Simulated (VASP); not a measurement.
Here is a VASP 6.6.1 calculation.

POSCAR

```
Sr8Ti8O23
1.0
    7.8730892700      0.0000000000      0.0000000000
    0.0000000000      7.8730892700      0.0000000000
    0.0000000000      0.0000000000      7.8730892700
Sr Ti O
8 8 23
Direct
   -0.0027909300     -0.0145245000     -0.0194531400
    0.0004589700     -0.0105799700      0.5082446600
   -0.0003618600      0.5070950400     -0.0206734100
    0.0021020900      0.5019238800      0.5047585900
    0.5191593200     -0.0063471300     -0.0010394300
    0.5300155400     -0.0020682900      0.4969845400
    0.5206578500      0.4943572800      0.0112804300
    0.5208648300      0.5086675600      0.4984982200
    0.2696281600      0.2398334800      0.2593076900
    0.2680310500      0.2509864200      0.7282201200
    0.2577524700      0.7741901100      0.2450418600
    0.2680964600      0.7438429500      0.7529041200
    0.7790044900      0.2358399400      0.2438767500
    0.7670615900      0.2415093900      0.7450287500
    0.7757960600      0.7317788700      0.2484205400
    0.7601186400      0.7373813900      0.7514971200
    0.2379836100      0.0057034900      0.2120491900
    0.2438909600      0.4069824100      0.1152887900
    0.0026236900      0.2485258600      0.3081726000
    0.2289848200      0.0149044700      0.7488445700
    0.2849467600      0.2734726800      0.4999241900
    0.0013371800      0.2578919300      0.7584325400
    0.2402898300      0.7532417600     -0.0142446000
    0.0045216300      0.7096217100      0.2284076600
    0.2342362400      0.5067633400      0.7442064900
    0.2196941100      0.7506840200      0.4791903400
   -0.0131926000      0.7594012600      0.7439122600
    0.7501835100      0.0003646500      0.2513786800
    0.7748610900      0.2679933300      0.0143113800
    0.5007353400      0.2338510200      0.2513115700
    0.7354365900      0.0117898900      0.7585274600
    0.7276395000      0.2641863700      0.5176536100
    0.4817221100      0.2522801000      0.8096080800
    0.7337115800      0.5017023800      0.2616798800
    0.7371437200      0.7632873900     -0.0008800900
    0.4792607900      0.7267680300      0.2457558400
    0.7278220200      0.5085464800      0.7539977000
    0.7538946700      0.7664700600      0.4923699800
    0.4920582100      0.7678025400      0.7198261500
```

File INCAR.step1:

```
PREC = Accurate
ENCUT = 520
EDIFF = 1E-5
ISMEAR = -1
SIGMA = 0.01
LREAL = Auto
LASPH = True
NELM = 120
ALGO = Normal
ISIF = 2
LWAVE = True
LCHARG = False
NBANDS = 182
GGA = PE
NELECT = 312.0
GGA_COMPAT = False
```

Contents of INCAR.step2:

```
PREC = Accurate
ENCUT = 520
EDIFF = 1E-6
ISMEAR = -1
SIGMA = 0.01
LREAL = Auto
LASPH = True
NELM = 120
ALGO = Normal
ISIF = 2
LWAVE = False
LCHARG = False
GGA = PE
LHFCALC = True
AEXX = 0.25
PRECFOCK = Fast
NBANDS = 182
ISTART = 1
NELECT = 312.0
GGA_COMPAT = False
```

Contents of KPOINTS:

```
Automatic mesh
0
Gamma
  1 1 1
```

Potentials or basis: VASP PAW PBE potentials, release 64 (Sr_sv, Ti_sv, O).

Launch:

```console
$ cat potpaw_PBE.64/Sr_sv/POTCAR potpaw_PBE.64/Ti_sv/POTCAR potpaw_PBE.64/O/POTCAR > POTCAR
$ cp INCAR.step1 INCAR
$ mpirun -np 1 vasp_gam > vasp.out
$ cp INCAR.step2 INCAR
$ mpirun -np 1 vasp_gam > vasp.out
```

(1) Estimate the largest force.

## Answers

(1) 0.529 eV/Å.

Caveat: the k points lie up to 0.80 Å⁻¹ apart; the cell carries a net charge on a neutralising background, which shifts energy and pressure; the PAW data sets were made with another functional, which shifts forces and pressure a little.

Cost: the PBE0 single point behind this (39 atoms in its input) needed 21 min of wall time on one MPI rank of Intel Xeon 8259CL. The host was shared with other jobs, which can slow a run.
